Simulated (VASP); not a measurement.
# AlRu in VASP: single point with PBE

Aim: the single point of AlRu with PBE.

All numbers are computed with VASP 6.6.1; they aren't measurements. Logs are shortened: lines on timing, memory, paths and dates and some standing lists are left out, and cuts for length are marked.

## (1) The cell of the first run

The cell holds a slab with vacuum, 8 atoms: a = 3.004 Å, b = 4.248 Å, c = 28.462 Å, α = 90.00°, β = 90.00°, γ = 90.00°.

## (2) Single point, PBE

Input file INCAR:

```
SYSTEM = AlRu
ALGO     = Normal         ! electronic algorithm
DIPOL    = 0.5 0.5 0.323
EDIFF    = 1E-6           ! SCF threshold, eV
ENCUT    = 400            ! plane-wave cutoff, eV
GGA      = PE             ! functional
GGA_COMPAT= .False.      
IDIPOL   = 3            
ISIF     = 2              ! what is computed and relaxed
ISMEAR   = 1              ! smearing method
LASPH    = .True.         ! aspherical terms in the spheres
LCHARG   = .False.        ! write CHGCAR
LDIPOL   = .True.       
LREAL    = .False.        ! projectors in reciprocal space
LWAVE    = .False.        ! write WAVECAR
NBANDS   = 44             ! bands
NELM     = 120            ! most SCF steps
NELMDL   = -8           
PREC     = Accurate       ! precision mode
SIGMA    = 0.1            ! smearing width, eV
```

Input file KPOINTS:

```
k-points
0
Gamma
  12 8 1
  0 0 0
```

Input file POSCAR:

```
AlRu
1.0
    3.0039950781      0.0000000000      0.0000000000
    0.0000000000      4.2482906008      0.0000000000
    0.0000000000      0.0000000000     28.4624323354
Ru Al
4 4
Direct
    0.0000000000      0.0000000000      0.2108041902
    0.0000000000      0.5000000000      0.2862889290
    0.0000000000      0.0000000000      0.3581092939
    0.0000000000      0.5000000000      0.4433240496
    0.5000000000      0.5000000000      0.2108041902
    0.5000000000      0.0000000000      0.2837955938
    0.5000000000      0.5000000000      0.3612650272
    0.5000000000      0.0000000000      0.4272549125
```

Potentials or basis: VASP PAW PBE potentials, release 64 (Ru_pv, Al).

Run with:

```sh
cat potpaw_PBE.64/Ru_pv/POTCAR potpaw_PBE.64/Al/POTCAR > POTCAR
mpirun -np 1 vasp_std > vasp.out
```

OUTCAR:

```text
SYSTEM = AlRu
   EDIFF = 1E-6
   ENCUT = 400
   GGA = PE
   ISIF = 2
   ISMEAR = 1
   LASPH = .True.
   LREAL = .False.
   NELM = 120
   NELMDL = -8
   PREC = Accurate

 ion  position               nearest neighbor table
   1  0.000  0.000  0.211-   6 2.56   6 2.56   5 2.60   5 2.60   5 2.60   5 2.60   2 3.02   2 3.02

   2  0.000  0.500  0.286-   6 2.60   6 2.60   6 2.60   6 2.60   7 2.61   7 2.61   5 2.62   5 2.62
                             3 2.95   3 2.95   1 3.02   1 3.02
   3  0.000  0.000  0.358-   8 2.48   8 2.48   6 2.59   6 2.59   7 2.60   7 2.60   7 2.60   7 2.60
                             2 2.95   2 2.95   4 3.22   4 3.22
   4  0.000  0.500  0.443-   8 2.64   8 2.64   8 2.64   8 2.64   7 2.78   7 2.78   3 3.22   3 3.22

   5  0.500  0.500  0.211-   1 2.60   1 2.60   1 2.60   1 2.60   2 2.62   2 2.62   6 2.97   6 2.97

   6  0.500  0.000  0.284-   1 2.56   1 2.56   3 2.59   3 2.59   2 2.60   2 2.60   2 2.60   2 2.60
                             5 2.97   5 2.97   7 3.06   7 3.06
   7  0.500  0.500  0.361-   3 2.60   3 2.60   3 2.60   3 2.60   2 2.61   2 2.61   4 2.78   4 2.78
                             8 2.84   8 2.84   6 3.06   6 3.06
   8  0.500  0.000  0.427-   3 2.48   3 2.48   4 2.64   4 2.64   4 2.64   4 2.64   7 2.84   7 2.84

  LATTYP: Found a simple orthorhombic cell.
 ALAT       =     3.0039950781
 B/A-ratio  =     1.4142135690
 C/A-ratio  =     9.4748598434

  Lattice vectors:

 A1 = (   3.0039950781,   0.0000000000,   0.0000000000)
 A2 = (   0.0000000000,   4.2482906008,   0.0000000000)
 A3 = (   0.0000000000,   0.0000000000,  28.4624323354)

Analysis of symmetry for initial positions (statically):
=====================================================================
 Subroutine PRICEL returns:
 Original cell was already a primitive cell.

 Routine SETGRP: Setting up the symmetry group for a
 simple orthorhombic supercell.

 Subroutine GETGRP returns: Found  4 space group operations
 (whereof  4 operations were pure point group operations)
 out of a pool of  8 trial point group operations.

The static configuration has the point symmetry C_2v.

Analysis of symmetry for dynamics (positions and initial velocities):
=====================================================================
 Subroutine PRICEL returns:
 Original cell was already a primitive cell.

 Routine SETGRP: Setting up the symmetry group for a
 simple orthorhombic supercell.

 Subroutine GETGRP returns: Found  4 space group operations
 (whereof  4 operations were pure point group operations)
 out of a pool of  8 trial point group operations.

The dynamic configuration has the point symmetry C_2v.

 Subroutine INISYM returns: Found  4 space group operations
 (whereof  4 operations are pure point group operations),
 and found     1 'primitive' translations

----------------------------------------------------------------------------------------

                                     Primitive cell

  volume of cell :     363.2331

  direct lattice vectors                    reciprocal lattice vectors
     3.003995078  0.000000000  0.000000000     0.332890026  0.000000000  0.000000000
     0.000000000  4.248290601  0.000000000     0.000000000  0.235388794  0.000000000
     0.000000000  0.000000000 28.462432335     0.000000000  0.000000000  0.035134032

  length of vectors
     3.003995078  4.248290601 28.462432335     0.332890026  0.235388794  0.035134032

  position of ions in fractional coordinates (direct lattice)
     0.000000000  0.000000000  0.210804190
     0.000000000  0.500000000  0.286288929
     0.000000000  0.000000000  0.358109294
     0.000000000  0.500000000  0.443324050
     0.500000000  0.500000000  0.210804190
     0.500000000  0.000000000  0.283795594
     0.500000000  0.500000000  0.361265027
     0.500000000  0.000000000  0.427254912

  ion indices of the primitive-cell ions
   primitive index   ion index
                 1           1
                 2           2
                 3           3
                 4           4
                 5           5
                 6           6
                 7           7
                 8           8

----------------------------------------------------------------------------------------

 KPOINTS: k-points

Automatic generation of k-mesh.
 Grid dimensions read from file:
 generate k-points for:   12    8    1

 Generating k-lattice:

  Cartesian coordinates                     Fractional coordinates (reciprocal lattice)
     0.027740836  0.000000000  0.000000000     0.083333333  0.000000000  0.000000000
     0.000000000  0.029423599  0.000000000     0.000000000  0.125000000  0.000000000
     0.000000000  0.000000000  0.035134032     0.000000000  0.000000000  1.000000000

  Length of vectors
     0.027740836  0.029423599  0.035134032

  Shift w.r.t. Gamma in fractional coordinates (k-lattice)
     0.000000000  0.000000000  0.000000000

 Subroutine IBZKPT returns following result:
 ===========================================

 Found     35 irreducible k-points:

 Following reciprocal coordinates:
            Coordinates               Weight
  0.000000  0.000000  0.000000      1.000000
  0.083333  0.000000  0.000000      2.000000
  0.166667  0.000000  0.000000      2.000000
  0.250000  0.000000  0.000000      2.000000
  0.333333  0.000000  0.000000      2.000000
  0.416667  0.000000  0.000000      2.000000
[... 16 lines left out ...]
  0.083333  0.375000  0.000000      4.000000
  0.166667  0.375000  0.000000      4.000000
 [... further k-points ...]
   k-points           NKPTS =     35   k-points in BZ     NKDIM =     35   number of bands    NBANDS=     44
   number of dos      NEDOS =    301   number of ions     NIONS =      8
   total plane-waves  NPLWV = 107520
   dimension x,y,z NGX =    20 NGY =   28 NGZ =  192
   dimension x,y,z NGXF=    40 NGYF=   56 NGZF=  384
   ions per type =               4   4
   NGX,Y,Z   is equivalent  to a cutoff of  11.07, 10.96, 11.21 a.u.
   NGXF,Y,Z  is equivalent  to a cutoff of  22.14, 21.91, 22.43 a.u.
 SYSTEM =  AlRu
   PREC   = accura    normal or accurate (medium, high low for compatibility)
   ISTART =      0    job   : 0-new  1-cont  2-samecut
   ICHARG =      2    charge: 1-file 2-atom 10-const
   ISPIN  =      1    spin polarized calculation?
   LNONCOLLINEAR =      F non collinear calculations
   LSORBIT =      F    spin-orbit coupling
   LASPH  =      T    aspherical Exc in radial PAW
   ENCUT  =  400.0 eV  29.40 Ry    5.42 a.u.   4.90  6.93 46.42*2*pi/ulx,y,z
   NELM   =    120;   NELMIN=  2; NELMDL= -8     # of ELM steps
   EDIFF  = 0.1E-05   stopping-criterion for ELM
   LREAL  =      F    real-space projection
   EDIFFG = 0.1E-04   stopping-criterion for IOM
   NSW    =      0    number of steps for IOM
   IBRION =     -1    ionic relax: 0-MD 1-quasi-New 2-CG
   NFREE  =      0    steps in history (QN), initial steepest desc. (CG)
   ISIF   =      2    stress and relaxation
   ISYM   =      2    0-nonsym 1-usesym 2-fastsym
   POTIM  = 0.5000    time-step for ionic-motion
   TEBEG  =    0.0;   TEEND  =   0.0 temperature during run
   PSTRESS=    0.0 pullay stress
   NELECT =      68.0000    total number of electrons
   NUPDOWN=      -1.0000    fix difference up-down
   EMIN   =  10.00;   EMAX   =-10.00  energy-range for DOS
   EFERMI =   0.00;   METHOD = LEGACY
   ISMEAR =     1;   SIGMA  =   0.10  broadening in eV -4-tet -1-fermi 0-gaus
   EFERMI_NEDOS =   21; number of points for ismear=-14 and -15
   IALGO  =     38    algorithm
   IMIX   =      4    mixing-type and parameters
     AMIX     =   0.40;   BMIX     =  1.00
     AMIX_MAG =   1.60;   BMIX_MAG =  1.00
  volume/ion in A,a.u.               =      45.40       306.40
  Fermi-wavevector in a.u.,A,eV,Ry     =   0.936518  1.769762 11.933199  0.877065
  Thomas-Fermi vector in A             =   2.063535
   LORBIT       =      0    0 simple, 1 ext, 2 COOP (PROOUT), +10 PAW based schemes
   GGA     = PE    functional components
   LHFCALC =     F    Hartree Fock is set to
   AEXX    =    0.0000 exact exchange contribution
   IVDW    =     0    specifies the selected vdW correction
   LEPSILON=     F    determine dielectric tensor
   LRPA    =     F    only Hartree local field effects (RPA)
 non-spin polarized calculation
 Methfessel and Paxton  Order N= 1 SIGMA  =   0.10
  energy-cutoff  :      400.00
  volume of cell :      363.23
 maximum number of plane-waves:      6712
 NGX is ok and might be reduce to    20
   NGX =  9   NGY = 13   NGZ = 93

 dipolmoment           0.000000      0.000000     -0.000455 electrons x Angstroem

 number of electron      67.9999969 magnetization

 dipolmoment           0.000000      0.000000      0.001448 electrons x Angstroem

 Free energy of the ion-electron system (eV)
  ---------------------------------------------------
  ext. energy  EPLUGINS =         0.00000000
  ---------------------------------------------------
  free energy    TOTEN  =       -53.14010374 eV

  energy without entropy =      -53.13897373  energy(sigma->0) =      -53.13972707

 E-fermi :  -0.0604     XC(G=0):  -4.4871

 val. band max:       -0.0765006680   @ k =   0.0000   0.5000   0.0000
 cond. band min:      -0.0603163660   @ k =   0.0000   0.2500   0.0000
 fundamental gap:      0.0161843020
 Fermi energy:        -0.0604488577

 k-point     1 :       0.0000    0.0000    0.0000
  band No.  band energies     occupation
      1     -42.0647      2.00000
      2     -42.0628      2.00000
      3     -41.9467      2.00000
      4     -41.9400      2.00000
      5     -41.9363      2.00000
      6     -41.8935      2.00000
[... 36 lines left out ...]
     43       4.6824      0.00000
     44       4.8813      0.00000
[... 1040 lines left out ...]
      4     -41.9480      2.00000
      5     -41.9222      2.00000
      6     -41.8988      2.00000
[... 36 lines left out ...]
     43       5.4463      0.00000
     44       5.8790      0.00000

 [... further k-points ...]

------------------------ aborting loop because EDIFF is reached ----------------------------------------

 vacuum level on the upper side and lower side of the slab       (xc-potential included)        -0.135        -0.153

  FORCE on cell =-STRESS in cart. coord.  units (eV):
  Direction    XX          YY          ZZ          XY          YZ          ZX
  --------------------------------------------------------------------------------------
  -------------------------------------------------------------------------------------
  Total       -4.8612028     -6.9577219     -2.2553006      0.0000000      0.0000000      0.0000000
  in kB      -21.4421770    -30.6896690     -9.9478581      0.0000000      0.0000000      0.0000000
  external PRESSURE =     -20.6932347 kB  Pullay stress =       0.0000000 kB

 VOLUME and BASIS-vectors are now :
 -----------------------------------------------------------------------------
  energy-cutoff  :      400.00
  volume of cell :      363.23
      direct lattice vectors                 reciprocal lattice vectors
     3.003995078  0.000000000  0.000000000     0.332890026  0.000000000  0.000000000
     0.000000000  4.248290601  0.000000000     0.000000000  0.235388794  0.000000000
     0.000000000  0.000000000 28.462432335     0.000000000  0.000000000  0.035134032

 POSITION                                       TOTAL-FORCE (eV/Angst)
 -----------------------------------------------------------------------------------
      0.00000      0.00000      6.00000         0.000000      0.000000     -0.182623
      0.00000      2.12415      8.14848         0.000000      0.000000      0.049101
      0.00000      0.00000     10.19266         0.000000      0.000000      0.015489
      0.00000      2.12415     12.61808         0.000000      0.000000     -1.727079
      1.50200      2.12415      6.00000         0.000000      0.000000      0.193351
      1.50200      0.00000      8.07751         0.000000      0.000000      0.045396
      1.50200      2.12415     10.28248         0.000000      0.000000      0.319734
      1.50200      0.00000     12.16071         0.000000      0.000000      1.286631
 -----------------------------------------------------------------------------------
    total drift:                               -0.000000      0.000000      0.000269

  FREE ENERGIE OF THE ION-ELECTRON SYSTEM (eV)
  ---------------------------------------------------
  free  energy   TOTEN  =       -53.1401037356 eV

  energy  without entropy=      -53.1389737344  energy(sigma->0) =      -53.13972707

 vacuum level on the upper side and lower side of the slab         4.498         4.478
```

It took 14 min on 1 thread of Oxide Virtual Turin-like, shared host; peak memory 0.46 GiB.

Results:

* Free energy: -53.1401 eV
* Largest force: 1.727 eV/Å
* Band gap on the k mesh: zero (bands 34 and 35 overlap by 1.43 eV)

Forces on the atoms (eV/Å):
```
Ru   0.000  0.000 -0.183
Ru   0.000  0.000  0.049
Ru   0.000  0.000  0.015
Ru   0.000  0.000 -1.727
Al   0.000  0.000  0.193
Al   0.000  0.000  0.045
Al   0.000  0.000  0.320
Al   0.000  0.000  1.287
```
